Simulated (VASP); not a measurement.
# TiO (P-6m2) in VASP: notebook

Runs on TiO. Level: PBEsol. Tasks: single point.

Program: VASP 6.6.1. These are calculated values, not measurements. Logs are shortened: lines on timing, memory, paths and dates and some standing lists are left out, and cuts for length are marked.

### 1 The cell of the first run

Symmetry: P-6m2, No. 187, hexagonal system. Conventional cell: a = 3.031 Å, b = 3.031 Å, c = 3.238 Å, α = 90.00°, β = 90.00°, γ = 120.00°. Within 3.1 Å of Ti (site symmetry -6m2) lie 6 O at 2.38 Å and 6 Ti at 3.03 Å. O (site symmetry -6m2) has 6 Ti at 2.38 Å and 6 O at 3.03 Å within 3.1 Å.

### 2 Single point, PBEsol

Input file INCAR:

```
SYSTEM = TiO
PREC     = Accurate       ! precision mode
ENCUT    = 520            ! plane-wave cutoff, eV
EDIFF    = 1E-7           ! SCF threshold, eV
ISMEAR   = 0              ! smearing method
SIGMA    = 0.1            ! smearing width, eV
LREAL    = .False.        ! projectors in reciprocal space
LASPH    = .True.         ! aspherical terms in the spheres
NELM     = 60             ! most SCF steps
ALGO     = Normal         ! electronic algorithm
ISIF     = 2              ! what is computed and relaxed
LWAVE    = .False.        ! write WAVECAR
LCHARG   = .False.        ! write CHGCAR
GGA      = PS             ! functional
NBANDS   = 16             ! bands
```

Input file KPOINTS:

```
Automatic mesh
0
Gamma
  18 18 14
  0 0 0
```

Input file POSCAR:

```
TiO
1.0
    3.0309987015      0.0000000000      0.0000000000
   -1.5154993507      2.6249218743      0.0000000000
    0.0000000000      0.0000000000      3.2377000000
Ti O
1 1
Direct
    0.6666666667      0.3333333333      0.0000000000
    0.0000000000      0.0000000000      0.5000000000
```

Potentials or basis: VASP PAW PBE potentials, release 64 (Ti_sv, O).

On the command line:

```sh
> cat potpaw_PBE.64/Ti_sv/POTCAR potpaw_PBE.64/O/POTCAR > POTCAR
> mpirun -np 1 vasp_std > vasp.out
```

OUTCAR:

```text
SYSTEM = TiO
   PREC = Accurate
   ENCUT = 520
   EDIFF = 1E-7
   ISMEAR = 0
   LREAL = .False.
   LASPH = .True.
   NELM = 60
   ISIF = 2
   GGA = PS

 ion  position               nearest neighbor table
   1  0.667  0.333  0.000-   2 2.38   2 2.38   2 2.38   2 2.38   2 2.38   2 2.38
   2  0.000  0.000  0.500-   1 2.38   1 2.38   1 2.38   1 2.38   1 2.38   1 2.38

  LATTYP: Found a hexagonal cell.
 ALAT       =     3.0309987015
 C/A-ratio  =     1.0681957727

  Lattice vectors:

 A1 = (   3.0309987015,   0.0000000000,   0.0000000000)
 A2 = (  -1.5154993507,   2.6249218743,   0.0000000000)
 A3 = (   0.0000000000,   0.0000000000,   3.2377000000)

Analysis of symmetry for initial positions (statically):
=====================================================================
 Subroutine PRICEL returns:
 Original cell was already a primitive cell.

 Routine SETGRP: Setting up the symmetry group for a
 hexagonal supercell.

 Subroutine GETGRP returns: Found 12 space group operations
 (whereof 12 operations were pure point group operations)
 out of a pool of 24 trial point group operations.

The static configuration has the point symmetry D_3h.

Analysis of symmetry for dynamics (positions and initial velocities):
=====================================================================
 Subroutine PRICEL returns:
 Original cell was already a primitive cell.

 Routine SETGRP: Setting up the symmetry group for a
 hexagonal supercell.

 Subroutine GETGRP returns: Found 12 space group operations
 (whereof 12 operations were pure point group operations)
 out of a pool of 24 trial point group operations.

The dynamic configuration has the point symmetry D_3h.

 Subroutine INISYM returns: Found 12 space group operations
 (whereof 12 operations are pure point group operations),
 and found     1 'primitive' translations

----------------------------------------------------------------------------------------

                                     Primitive cell

  volume of cell :      25.7596

  direct lattice vectors                    reciprocal lattice vectors
     3.030998702  0.000000000  0.000000000     0.329924259  0.190481860  0.000000000
    -1.515499351  2.624921874  0.000000000     0.000000000  0.380963719  0.000000000
     0.000000000  0.000000000  3.237700000     0.000000000  0.000000000  0.308861229

  length of vectors
     3.030998702  3.030998701  3.237700000     0.380963719  0.380963719  0.308861229

  position of ions in fractional coordinates (direct lattice)
     0.666666667  0.333333333  0.000000000
     0.000000000  0.000000000  0.500000000

  ion indices of the primitive-cell ions
   primitive index   ion index
                 1           1
                 2           2

----------------------------------------------------------------------------------------

 KPOINTS: Automatic mesh

Automatic generation of k-mesh.
 Grid dimensions read from file:
 generate k-points for:   18   18   14

 Generating k-lattice:

  Cartesian coordinates                     Fractional coordinates (reciprocal lattice)
     0.018329125  0.010582326  0.000000000     0.055555556  0.000000000  0.000000000
     0.000000000  0.021164651  0.000000000     0.000000000  0.055555556  0.000000000
     0.000000000  0.000000000  0.022061516     0.000000000  0.000000000  0.071428571

  Length of vectors
     0.021164651  0.021164651  0.022061516

  Shift w.r.t. Gamma in fractional coordinates (k-lattice)
     0.000000000  0.000000000  0.000000000

 Subroutine IBZKPT returns following result:
 ===========================================

 Found    296 irreducible k-points:

 Following reciprocal coordinates:
            Coordinates               Weight
  0.000000  0.000000  0.000000      1.000000
  0.055556 -0.000000  0.000000      6.000000
  0.111111 -0.000000  0.000000      6.000000
  0.166667  0.000000  0.000000      6.000000
  0.222222  0.000000  0.000000      6.000000
  0.277778  0.000000  0.000000      6.000000
[... 16 lines left out ...]
  0.333333  0.111111  0.000000     12.000000
  0.388889  0.111111  0.000000     12.000000
 [... further k-points ...]
   k-points           NKPTS =    296   k-points in BZ     NKDIM =    296   number of bands    NBANDS=     16
   number of dos      NEDOS =    301   number of ions     NIONS =      2
   total plane-waves  NPLWV =  13824
   dimension x,y,z NGX =    24 NGY =   24 NGZ =   24
   dimension x,y,z NGXF=    48 NGYF=   48 NGZF=   48
   ions per type =               1   1
   NGX,Y,Z   is equivalent  to a cutoff of  13.16, 13.16, 12.32 a.u.
   NGXF,Y,Z  is equivalent  to a cutoff of  26.33, 26.33, 24.65 a.u.
 SYSTEM =  TiO
   PREC   = accura    normal or accurate (medium, high low for compatibility)
   ISTART =      0    job   : 0-new  1-cont  2-samecut
   ICHARG =      2    charge: 1-file 2-atom 10-const
   ISPIN  =      1    spin polarized calculation?
   LNONCOLLINEAR =      F non collinear calculations
   LSORBIT =      F    spin-orbit coupling
   LASPH  =      T    aspherical Exc in radial PAW
   ENCUT  =  520.0 eV  38.22 Ry    6.18 a.u.   5.64  5.64  6.02*2*pi/ulx,y,z
   NELM   =     60;   NELMIN=  2; NELMDL= -5     # of ELM steps
   EDIFF  = 0.1E-06   stopping-criterion for ELM
   LREAL  =      F    real-space projection
   EDIFFG = 0.1E-05   stopping-criterion for IOM
   NSW    =      0    number of steps for IOM
   IBRION =     -1    ionic relax: 0-MD 1-quasi-New 2-CG
   NFREE  =      0    steps in history (QN), initial steepest desc. (CG)
   ISIF   =      2    stress and relaxation
   ISYM   =      2    0-nonsym 1-usesym 2-fastsym
   POTIM  = 0.5000    time-step for ionic-motion
   TEBEG  =    0.0;   TEEND  =   0.0 temperature during run
   PSTRESS=    0.0 pullay stress
   NELECT =      18.0000    total number of electrons
   NUPDOWN=      -1.0000    fix difference up-down
   EMIN   =  10.00;   EMAX   =-10.00  energy-range for DOS
   EFERMI =   0.00;   METHOD = LEGACY
   ISMEAR =     0;   SIGMA  =   0.10  broadening in eV -4-tet -1-fermi 0-gaus
   EFERMI_NEDOS =   21; number of points for ismear=-14 and -15
   IALGO  =     38    algorithm
   IMIX   =      4    mixing-type and parameters
     AMIX     =   0.40;   BMIX     =  1.00
     AMIX_MAG =   1.60;   BMIX_MAG =  1.00
  volume/ion in A,a.u.               =      12.88        86.92
  Fermi-wavevector in a.u.,A,eV,Ry     =   1.452734  2.745269 28.714224  2.110436
  Thomas-Fermi vector in A             =   2.570082
   LORBIT       =      0    0 simple, 1 ext, 2 COOP (PROOUT), +10 PAW based schemes
   GGA     = PS    functional components
   LHFCALC =     F    Hartree Fock is set to
   AEXX    =    0.0000 exact exchange contribution
   IVDW    =     0    specifies the selected vdW correction
   LEPSILON=     F    determine dielectric tensor
   LRPA    =     F    only Hartree local field effects (RPA)
 non-spin polarized calculation
 Gauss-broadening in eV      SIGMA  =   0.10
  energy-cutoff  :      520.00
  volume of cell :       25.76
 maximum number of plane-waves:       721
 NGX is ok and might be reduce to    24
   NGX = 11   NGY = 11   NGZ = 13

 number of electron      18.0000004 magnetization

 Free energy of the ion-electron system (eV)
  ---------------------------------------------------
  ext. energy  EPLUGINS =         0.00000000
  ---------------------------------------------------
  free energy    TOTEN  =       -17.55237812 eV

  energy without entropy =      -17.55213837  energy(sigma->0) =      -17.55225824

 E-fermi :   7.4388     XC(G=0): -11.5491

 val. band max:        7.4114136084   @ k =   0.0000   0.0000   0.4286
 cond. band min:       7.4997074695   @ k =   0.0000   0.0000   0.5000
 fundamental gap:      0.0882938611
 Fermi energy:         7.4387907993

 k-point     1 :       0.0000    0.0000    0.0000
  band No.  band energies     occupation
      1     -50.3506      2.00000
      2     -26.7515      2.00000
      3     -26.4170      2.00000
      4     -26.4170      2.00000
      5     -12.1331      2.00000
      6       2.9819      2.00000
[... 8 lines left out ...]
     15      19.7254      0.00000
     16      21.4299      0.00000

 k-point     2 :       0.0556   -0.0000    0.0000
  band No.  band energies     occupation
      1     -50.3491      2.00000
      2     -26.7500      2.00000
      3     -26.4281      2.00000
      4     -26.4195      2.00000
      5     -12.1111      2.00000
      6       2.9617      2.00000
[... 8 lines left out ...]
     15      19.7261      0.00000
     16      21.3979      0.00000

 k-point     3 :       0.1111   -0.0000    0.0000
  band No.  band energies     occupation
      1     -50.3448      2.00000
      2     -26.7457      2.00000
      3     -26.4601      2.00000
      4     -26.4265      2.00000
      5     -12.0477      2.00000
      6       2.9051      2.00000
[... 8 lines left out ...]
     15      19.7130      0.00000
     16      21.3193      0.00000

 k-point     4 :       0.1667    0.0000    0.0000
  band No.  band energies     occupation
      1     -50.3382      2.00000
      2     -26.7391      2.00000
      3     -26.5090      2.00000
      4     -26.4374      2.00000
      5     -11.9499      2.00000
      6       2.5983      2.00000
[... 8 lines left out ...]
     15      19.6225      0.00000
     16      21.2365      0.00000

 k-point     5 :       0.2222    0.0000    0.0000
  band No.  band energies     occupation
      1     -50.3301      2.00000
      2     -26.7309      2.00000
      3     -26.5683      2.00000
      4     -26.4507      2.00000
      5     -11.8280      2.00000
      6       2.0898      2.00000
[... 8 lines left out ...]
     15      19.2897      0.00000
     16      20.7229      0.00000

 k-point     6 :       0.2778    0.0000    0.0000
  band No.  band energies     occupation
      1     -50.3214      2.00000
      2     -26.7223      2.00000
      3     -26.6309      2.00000
      4     -26.4649      2.00000
      5     -11.6957      2.00000
      6       1.6165      2.00000
[... 8 lines left out ...]
     15      18.6101      0.00000
     16      20.5269      0.00000

 k-point     7 :       0.3333    0.0000    0.0000
  band No.  band energies     occupation
      1     -50.3133      2.00000
      2     -26.7142      2.00000
      3     -26.6891      2.00000
      4     -26.4781      2.00000
      5     -11.5689      2.00000
      6       1.2146      2.00000
[... 8 lines left out ...]
     15      17.7476      0.00000
     16      20.4958      0.00000

 k-point     8 :       0.3889   -0.0000    0.0000
  band No.  band energies     occupation
      1     -50.3066      2.00000
      2     -26.7363      2.00000
      3     -26.7076      2.00000
      4     -26.4889      2.00000
      5     -11.4636      2.00000
      6       0.9095      2.00000
[... 8 lines left out ...]
     15      16.8766      0.00000
     16      20.5124      0.00000

 k-point     9 :       0.4444    0.0000    0.0000
  band No.  band energies     occupation
      1     -50.3023      2.00000
      2     -26.7668      2.00000
      3     -26.7032      2.00000
      4     -26.4959      2.00000
      5     -11.3939      2.00000
      6       0.7191      2.00000
[... 8 lines left out ...]
     15      16.1774      0.00000
     16      20.5332      0.00000
[... 172 lines left out ...]
 k-point    19 :       0.1111    0.1111    0.0000
  band No.  band energies     occupation
      1     -50.3345      2.00000
      2     -26.7354      2.00000
      3     -26.5319      2.00000
      4     -26.4473      2.00000
      5     -11.8952      2.00000
      6       2.3945      2.00000
[... 8 lines left out ...]
     15      19.5565      0.00000
     16      20.9478      0.00000

 k-point    20 :       0.1667    0.1111    0.0000
  band No.  band energies     occupation
      1     -50.3269      2.00000
      2     -26.7278      2.00000
      3     -26.5833      2.00000
      4     -26.4641      2.00000
      5     -11.7801      2.00000
      6       1.9785      2.00000
[... 8 lines left out ...]
     15      19.2309      0.00000
     16      20.5027      0.00000

 k-point    21 :       0.2222    0.1111    0.0000
  band No.  band energies     occupation
      1     -50.3188      2.00000
      2     -26.7197      2.00000
      3     -26.6373      2.00000
      4     -26.4822      2.00000
      5     -11.6553      2.00000
      6       1.5860      2.00000
[... 8 lines left out ...]
     15      18.6184      0.00000
     16      20.2413      0.00000

 k-point    22 :       0.2778    0.1111    0.0000
  band No.  band energies     occupation
      1     -50.3111      2.00000
      2     -26.7120      2.00000
      3     -26.6874      2.00000
      4     -26.4992      2.00000
      5     -11.5360      2.00000
      6       1.2503      2.00000
[... 8 lines left out ...]
     15      17.8222      0.00000
     16      20.0799      0.00000

 k-point    23 :       0.3333    0.1111    0.0000
  band No.  band energies     occupation
      1     -50.3049      2.00000
      2     -26.7281      2.00000
      3     -26.7058      2.00000
      4     -26.5131      2.00000
      5     -11.4371      2.00000
      6       0.9945      2.00000
[... 8 lines left out ...]
     15      16.9864      0.00000
     16      19.9547      0.00000

 k-point    24 :       0.3889    0.1111    0.0000
  band No.  band energies     occupation
      1     -50.3008      2.00000
      2     -26.7544      2.00000
      3     -26.7017      2.00000
      4     -26.5222      2.00000
      5     -11.3718      2.00000
      6       0.8346      2.00000
[... 8 lines left out ...]
     15      16.2827      0.00000
     16      19.8652      0.00000

 [... further k-points ...]
[... 5 lines left out ...]
  --------------------------------------------------------------------------------------
  -------------------------------------------------------------------------------------
  Total       -5.4016117     -5.4016117     -8.6226222     -0.0000000      0.0000000      0.0000000
  in kB     -335.9659043   -335.9659043   -536.3042074     -0.0000000      0.0000000      0.0000000
  external PRESSURE =    -402.7453386 kB  Pullay stress =       0.0000000 kB

 VOLUME and BASIS-vectors are now :
 -----------------------------------------------------------------------------
  energy-cutoff  :      520.00
  volume of cell :       25.76
      direct lattice vectors                 reciprocal lattice vectors
     3.030998702  0.000000000  0.000000000     0.329924259  0.190481860  0.000000000
    -1.515499351  2.624921874  0.000000000     0.000000000  0.380963719  0.000000000
     0.000000000  0.000000000  3.237700000     0.000000000  0.000000000  0.308861229

 POSITION                                       TOTAL-FORCE (eV/Angst)
 -----------------------------------------------------------------------------------
      1.51550      0.87497      0.00000         0.000000     -0.000000      0.000000
      0.00000      0.00000      1.61885        -0.000000      0.000000      0.000000
 -----------------------------------------------------------------------------------
    total drift:                               -0.000000      0.000000      0.000000

  FREE ENERGIE OF THE ION-ELECTRON SYSTEM (eV)
  ---------------------------------------------------
  free  energy   TOTEN  =       -17.5523781207 eV

  energy  without entropy=      -17.5521383661  energy(sigma->0) =      -17.55225824
```

Run time: 50 s. Hardware: 1 thread of Intel Xeon Platinum 8488C (Sapphire Rapids), shared host; peak memory 0.23 GiB.

Results:

```yaml
Free_energy: -17.5524 eV
Pressure: -40.3 GPa
```

Caveat: the PAW data sets were made with another functional, which shifts forces and pressure a little; semilocal functionals often make such compounds metallic where correlation or magnetic order opens a gap, which also shifts bond lengths.

[end of part 1 of 2]
